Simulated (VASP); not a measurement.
# LiF (Fm-3m) in VASP: relaxation of cell and atoms with PBE+D3(BJ)

Aim: the relaxation of cell and atoms of LiF with PBE+D3(BJ).

Program: VASP 6.6.1. These are calculated values, not measurements. Logs are shortened: lines on timing, memory, paths and dates and some standing lists are left out, and cuts for length are marked.

## (1) The cell of the first run

The structure is cubic, space group Fm-3m (No. 225). The conventional cell has a = 4.067 Å, b = 4.067 Å, c = 4.067 Å, α = 90.00°, β = 90.00°, γ = 90.00°. Within 2.7 Å of Li (site symmetry m-3m) lie 6 F at 2.03 Å. Within 2.7 Å of F (site symmetry m-3m) lie 6 Li at 2.03 Å.

## (2) Relaxation of cell and atoms, PBE+D3(BJ)

The input, INCAR:

```
PREC = Accurate ; ENCUT = 750
EDIFF = 1E-7 ; ISMEAR = 0
SIGMA = 0.02 ; LREAL = False
LASPH = True ; NELM = 120
ALGO = Normal ; ISIF = 3
LWAVE = False ; LCHARG = False
GGA = PE ; IVDW = 12
IBRION = 2 ; NSW = 70
EDIFFG = -0.005 ; GGA_COMPAT = False
NELMIN = 4
```

The input, KPOINTS:

```
regular mesh
0
Gamma
  10 10 10
```

The input, POSCAR:

```
LiF
1.0
    0.0000000000      2.0335339274      2.0335339274
    2.0335339274      0.0000000000      2.0335339274
    2.0335339274      2.0335339274      0.0000000000
Li F
1 1
Direct
    0.0000000000      0.0000000000      0.0000000000
    0.5000000000      0.5000000000      0.5000000000
```

Potentials or basis: VASP PAW PBE potentials, release 64 (Li_sv, F).

Command:

```
> cat potpaw_PBE.64/Li_sv/POTCAR potpaw_PBE.64/F/POTCAR > POTCAR
> mpirun -np 1 vasp_std > vasp.out
```

OUTCAR:

```text
PREC = Accurate
   ENCUT = 750
   EDIFF = 1E-7
   ISMEAR = 0
   LREAL = False
   LASPH = True
   NELM = 120
   ISIF = 3
   GGA = PE
   IVDW = 12
   IBRION = 2
   NSW = 70
   EDIFFG = -0.005
   NELMIN = 4
 IVDW          = 12

 ion  position               nearest neighbor table
   1  0.000  0.000  0.000-   2 2.03   2 2.03   2 2.03   2 2.03   2 2.03   2 2.03
   2  0.500  0.500  0.500-   1 2.03   1 2.03   1 2.03   1 2.03   1 2.03   1 2.03

  LATTYP: Found a face centered cubic cell.
 ALAT       =     4.0670678548

  Lattice vectors:

 A1 = (   0.0000000000,   2.0335339274,   2.0335339274)
 A2 = (   2.0335339274,   0.0000000000,   2.0335339274)
 A3 = (   2.0335339274,   2.0335339274,   0.0000000000)

Analysis of symmetry for initial positions (statically):
=====================================================================
 Subroutine PRICEL returns:
 Original cell was already a primitive cell.

 Routine SETGRP: Setting up the symmetry group for a
 face centered cubic supercell.

 Subroutine GETGRP returns: Found 48 space group operations
 (whereof 48 operations were pure point group operations)
 out of a pool of 48 trial point group operations.

The static configuration has the point symmetry O_h .

Analysis of symmetry for dynamics (positions and initial velocities):
=====================================================================
 Subroutine PRICEL returns:
 Original cell was already a primitive cell.

 Routine SETGRP: Setting up the symmetry group for a
 face centered cubic supercell.

 Subroutine GETGRP returns: Found 48 space group operations
 (whereof 48 operations were pure point group operations)
 out of a pool of 48 trial point group operations.

The dynamic configuration has the point symmetry O_h .

 Subroutine INISYM returns: Found 48 space group operations
 (whereof 48 operations are pure point group operations),
 and found     1 'primitive' translations

----------------------------------------------------------------------------------------

                                     Primitive cell

  volume of cell :      16.8184

  direct lattice vectors                    reciprocal lattice vectors
     0.000000000  2.033533927  2.033533927    -0.245877383  0.245877383  0.245877383
     2.033533927  0.000000000  2.033533927     0.245877383 -0.245877383  0.245877383
     2.033533927  2.033533927  0.000000000     0.245877383  0.245877383 -0.245877383

  length of vectors
     2.875851260  2.875851260  2.875851260     0.425872120  0.425872120  0.425872120

  position of ions in fractional coordinates (direct lattice)
     0.000000000  0.000000000  0.000000000
     0.500000000  0.500000000  0.500000000

  ion indices of the primitive-cell ions
   primitive index   ion index
                 1           1
                 2           2

----------------------------------------------------------------------------------------

 KPOINTS: regular mesh

Automatic generation of k-mesh.
 Grid dimensions read from file:
 generate k-points for:   10   10   10

 Generating k-lattice:

  Cartesian coordinates                     Fractional coordinates (reciprocal lattice)
    -0.024587738  0.024587738  0.024587738     0.100000000  0.000000000  0.000000000
     0.024587738 -0.024587738  0.024587738     0.000000000  0.100000000  0.000000000
     0.024587738  0.024587738 -0.024587738     0.000000000  0.000000000  0.100000000

  Length of vectors
     0.042587212  0.042587212  0.042587212

  Shift w.r.t. Gamma in fractional coordinates (k-lattice)
     0.000000000  0.000000000  0.000000000

 Subroutine IBZKPT returns following result:
 ===========================================

 Found     47 irreducible k-points:

 Following reciprocal coordinates:
            Coordinates               Weight
  0.000000  0.000000  0.000000      1.000000
  0.100000  0.000000  0.000000      8.000000
  0.200000  0.000000  0.000000      8.000000
  0.300000  0.000000  0.000000      8.000000
  0.400000  0.000000  0.000000      8.000000
  0.500000  0.000000  0.000000      4.000000
[... 16 lines left out ...]
  0.300000  0.300000  0.000000      6.000000
  0.400000  0.300000  0.000000     24.000000
 [... further k-points ...]
   k-points           NKPTS =     47   k-points in BZ     NKDIM =     47   number of bands    NBANDS=      9
   number of dos      NEDOS =    301   number of ions     NIONS =      2
   total plane-waves  NPLWV =  21952
   dimension x,y,z NGX =    28 NGY =   28 NGZ =   28
   dimension x,y,z NGXF=    56 NGYF=   56 NGZF=   56
   ions per type =               1   1
   NGX,Y,Z   is equivalent  to a cutoff of  16.19, 16.19, 16.19 a.u.
   NGXF,Y,Z  is equivalent  to a cutoff of  32.37, 32.37, 32.37 a.u.
 SYSTEM =  unknown system
   PREC   = accura    normal or accurate (medium, high low for compatibility)
   ISTART =      0    job   : 0-new  1-cont  2-samecut
   ICHARG =      2    charge: 1-file 2-atom 10-const
   ISPIN  =      1    spin polarized calculation?
   LNONCOLLINEAR =      F non collinear calculations
   LSORBIT =      F    spin-orbit coupling
   LASPH  =      T    aspherical Exc in radial PAW
   ENCUT  =  750.0 eV  55.12 Ry    7.42 a.u.   6.42  6.42  6.42*2*pi/ulx,y,z
   NELM   =    120;   NELMIN=  4; NELMDL= -5     # of ELM steps
   EDIFF  = 0.1E-06   stopping-criterion for ELM
   LREAL  =      F    real-space projection
   EDIFFG = -.5E-02   stopping-criterion for IOM
   NSW    =     70    number of steps for IOM
   IBRION =      2    ionic relax: 0-MD 1-quasi-New 2-CG
   NFREE  =      1    steps in history (QN), initial steepest desc. (CG)
   ISIF   =      3    stress and relaxation
   ISYM   =      2    0-nonsym 1-usesym 2-fastsym
   POTIM  = 0.5000    time-step for ionic-motion
   TEBEG  =    0.0;   TEEND  =   0.0 temperature during run
   PSTRESS=    0.0 pullay stress
   NELECT =      10.0000    total number of electrons
   NUPDOWN=      -1.0000    fix difference up-down
   EMIN   =  10.00;   EMAX   =-10.00  energy-range for DOS
   EFERMI =   0.00;   METHOD = LEGACY
   ISMEAR =     0;   SIGMA  =   0.02  broadening in eV -4-tet -1-fermi 0-gaus
   EFERMI_NEDOS =   21; number of points for ismear=-14 and -15
   IALGO  =     38    algorithm
   IMIX   =      4    mixing-type and parameters
     AMIX     =   0.40;   BMIX     =  1.00
     AMIX_MAG =   1.60;   BMIX_MAG =  1.00
  volume/ion in A,a.u.               =       8.41        56.75
  Fermi-wavevector in a.u.,A,eV,Ry     =   1.376618  2.601431 25.784085  1.895077
  Thomas-Fermi vector in A             =   2.501846
   LORBIT       =      0    0 simple, 1 ext, 2 COOP (PROOUT), +10 PAW based schemes
   GGA     = PE    functional components
   LHFCALC =     F    Hartree Fock is set to
   AEXX    =    0.0000 exact exchange contribution
   IVDW    =    12    specifies the selected vdW correction
   LEPSILON=     F    determine dielectric tensor
   LRPA    =     F    only Hartree local field effects (RPA)
 conjugate gradient relaxation of ions
 non-spin polarized calculation
 Gauss-broadening in eV      SIGMA  =   0.02
  energy-cutoff  :      750.00
  volume of cell :       16.82
 maximum number of plane-waves:       801
 NGX is ok and might be reduce to    28

--------------------------------------- Ionic step        1  -------------------------------------------

 number of electron      10.0000000 magnetization

 number of electron       9.9999999 magnetization

 Free energy of the ion-electron system (eV)
  ---------------------------------------------------
  ext. energy  EPLUGINS =         0.00000000
  ---------------------------------------------------
  free energy    TOTEN  =        -9.64513795 eV

  energy without entropy =       -9.64513795  energy(sigma->0) =       -9.64513795

------------------------ aborting loop because EDIFF is reached ----------------------------------------

 Edisp (eV)   -0.34628

 E8    (eV) :    -0.1270

  FORCE on cell =-STRESS in cart. coord.  units (eV):
  Direction    XX          YY          ZZ          XY          YZ          ZX
  --------------------------------------------------------------------------------------
  -------------------------------------------------------------------------------------
  Total      -0.42410    -0.42410    -0.42410     0.00000     0.00000    -0.00000
  in kB     -40.40159   -40.40159   -40.40159     0.00000     0.00000    -0.00000
  external pressure =      -40.40 kB  Pullay stress =        0.00 kB
[... 21 lines left out ...]
  energy  without entropy=       -9.9914228683  energy(sigma->0) =       -9.99142287

--------------------------------------- Ionic step        2  -------------------------------------------

 number of electron      10.0000002 magnetization

 E-fermi :  -0.8427     XC(G=0):  -9.9937

 val. band max:       -1.0179088731   @ k =   0.0000   0.0000   0.0000
 cond. band min:       8.0769384012   @ k =   0.0000   0.0000   0.0000
 fundamental gap:      9.0948472743
 Fermi energy:        -0.8427303305

 k-point     1 :       0.0000    0.0000    0.0000
  band No.  band energies     occupation
      1     -41.9174      2.00000
      2     -20.9950      2.00000
      3      -1.0179      2.00000
      4      -1.0179      2.00000
      5      -1.0179      2.00000
      6       8.0769      0.00000
      7      22.9800      0.00000
      8      22.9800      0.00000
      9      22.9800      0.00000
[... 353 lines left out ...]
  energy  without entropy=      -10.0038597813  energy(sigma->0) =      -10.00385978

--------------------------------------- Ionic step        4  -------------------------------------------

 number of electron      10.0000004 magnetization

 Free energy of the ion-electron system (eV)
  ---------------------------------------------------
  ext. energy  EPLUGINS =         0.00000000
  ---------------------------------------------------
  free energy    TOTEN  =        -9.63643754 eV

  energy without entropy =       -9.63643754  energy(sigma->0) =       -9.63643754

 E-fermi :  -0.6712     XC(G=0): -10.1246

 val. band max:       -0.8533449311   @ k =   0.0000   0.0000   0.0000
 cond. band min:       8.4822841863   @ k =   0.0000   0.0000   0.0000
 fundamental gap:      9.3356291174
 Fermi energy:        -0.6712477541

 k-point     1 :       0.0000    0.0000    0.0000
  band No.  band energies     occupation
      1     -41.6959      2.00000
      2     -20.9051      2.00000
      3      -0.8533      2.00000
      4      -0.8533      2.00000
      5      -0.8533      2.00000
      6       8.4823      0.00000
      7      23.5002      0.00000
      8      23.5002      0.00000
      9      23.5002      0.00000
[... 309 lines left out ...]
  FREE ENERGIE OF THE ION-ELECTRON SYSTEM (eV)
  ---------------------------------------------------
  free  energy   TOTEN  =       -10.0038769588 eV

  energy  without entropy=      -10.0038769588  energy(sigma->0) =      -10.00387696

 reached required accuracy - stopping structural energy minimisation
```

It took 34 s on 1 thread of Intel Xeon 8481C, shared host; peak memory 0.17 GiB.

Results:

```
Free energy                           : -10.0039 eV
Relaxed volume                        : 7.94 Å³/atom
Relaxed cell                          : a = 2.821 Å, b = 2.821 Å, c = 2.821 Å, α = 60.00°, β = 60.00°, γ = 60.00°
Space group after relaxing (to 0.1 Å) : Fm-3m (No. 225)
Energy gained by relaxing             : 6.2 meV/atom
Ionic steps                           : 4
Pressure after relaxing               : 0.0 GPa
Band gap on the k mesh                : 9.34 eV
Dispersion energy per atom            : -0.184 eV
```

Step by step:
```csv
step,energy change (eV),largest force (eV/Å),pressure (GPa),volume (Å³)
1,0.0000,0.0000,-4.04,16.82
2,-0.0097,0.0000,-1.99,16.31
3,-0.0124,0.0000,-0.16,15.91
4,-0.0125,0.0000,-0.01,15.88
```

Final structure:
```xyz
2
Lattice="0.0000 1.9949 1.9949 1.9949 0.0000 1.9949 1.9949 1.9949 0.0000" Properties=species:S:1:pos:R:3 pbc="T T T"
Li    0.0000    1.9949    1.9949
F     1.9949    1.9949    1.9949
```

Levels at points of the mesh, in eV from the valence-band top:
```csv
k point,band 3,band 4,band 5,band 6,band 7,band 8
"(0.00, 0.00, 0.00)",0.00,0.00,0.00,9.34,24.35,24.35
"(0.50, 0.00, 0.00)",-2.61,-0.24,-0.24,10.93,17.07,19.13
"(0.50, 0.50, 0.00)",-3.13,-1.04,-1.04,15.08,16.61,17.78
```

A k mesh can miss the band edges.
